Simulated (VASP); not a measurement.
Crystal: Cd2SO.

```
O S Cd
1.0
     1.80209    1.04043    5.84499
    -1.80209    1.04043    5.84499
     0.00000   -2.08087    5.84499
O S Cd
1 1 2
Direct
  0.00000 0.00000 0.00000
  0.50000 0.50000 0.50000
  0.26083 0.26083 0.26083
  0.73917 0.73917 0.73917
```

Base run:

| Property | Result |
| --- | --- |
| Program | VASP 6.6.1 |
| Functional | PBE |
| Potentials or basis | VASP PAW PBE potentials, release 64 (O, S, Cd) |
| Cutoff | 600 eV |
| k mesh | 6 × 6 × 6 |
| Occupations | fermi-dirac, width 0.02 eV |
| Spin | no spin polarisation |

Its results: band gap on the k mesh zero (bands 18 and 19 overlap by 0.03 eV); pressure 3.7 GPa; largest force 0.063 eV/Å.

Problem. The run is repeated on the same cell with these changes: k mesh from 6 × 6 × 6 to 3 × 3 × 3. What comes out?

Solution. Band gap on the k mesh zero (filled and empty bands touch); pressure 4.4 GPa; largest force 0.091 eV/Å.

Caveats: some runs use coarse meshes; semilocal functionals underestimate gaps, and a narrow one can read as zero; the cell stands under pressure (at least some runs).

Cost: of two timed runs behind this (PBE single point; inputs of 4 atoms), the shorter needed 47 s of wall time and the longer 2.4 min, on one MPI rank of Intel Xeon (Emerald Rapids) or Intel Xeon 8481C. Launch command: `mpirun -np 1 vasp_std > vasp.out`. The hosts were shared with other jobs, which can slow a run.
